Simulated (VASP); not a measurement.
**CoPtO2: single point with PBE**

CoPtO2:

```
Co Pt O
1.0
     1.38457    0.79938    5.96108
    -1.38457    0.79938    5.96108
     0.00000   -1.59877    5.96108
Co Pt O
1 1 2
Direct
  0.50000 0.50000 0.50000
  0.00000 0.00000 0.00000
  0.88765 0.88765 0.88765
  0.11235 0.11235 0.11235
```

This cell differs from its parent crystal: strain -0.030 along x and y, +0.000 along z.

* Program: VASP 6.6.1
* Task: single point
* Functional: PBE
* Potentials or basis: VASP PAW PBE potentials, release 64 (Co, Pt, O)
* Cutoff: 520 eV
* k mesh: 18 × 18 × 18
* Occupations: gaussian, width 0.15 eV
* Spin: no spin polarisation

| Property | Result |
| --- | --- |
| Pressure | 15.7 GPa |
| Largest force | 0.556 eV/Å |
| Band gap on the k mesh | zero (an odd number of electrons rules out a gap without spin polarisation) |

Forces on the atoms (eV/Å):
```
Co   0.000  0.000  0.000
Pt   0.000  0.000  0.000
O    0.000  0.000  0.556
O    0.000  0.000 -0.556
```

Stress tensor (GPa, compression positive):
```
18.68  0.00  0.00
 0.00 18.68  0.00
 0.00  0.00  9.71
```

Levels at points of the mesh, in eV from the Fermi level:
```csv
k point,band 14,band 15,band 16,band 17,band 18,band 19
"(0.00, 0.00, 0.00)",-1.80,-1.70,-1.70,1.83,1.83,2.59
"(0.50, 0.00, 0.00)",-1.12,0.12,1.08,1.21,1.31,2.39
"(0.50, 0.50, 0.00)",-1.14,0.11,0.12,1.72,2.28,2.37
"(0.50, 0.50, 0.50)",-1.06,-0.86,-0.86,1.42,1.42,3.65
```

It took 74 min on 1 thread of Oxide Virtual Turin-like Processor, with other jobs on the host, peak memory 0.75 GiB.

Caveat: the cell differs from its parent crystal (strain -0.030 along x and y, +0.000 along z); the stress differs along the axes, from 10 to 19 GPa; spin-orbit coupling is left out, which moves the levels of the heavy elements; an odd number of electrons without spin polarisation forces a metal; a magnetic or distorted state may lie lower; the run has no spin polarisation; semilocal functionals often make such compounds metallic where correlation or magnetic order opens a gap, which also shifts bond lengths. Spin polarisation is off, so any magnetic state and its effect on volume and gap are missing.
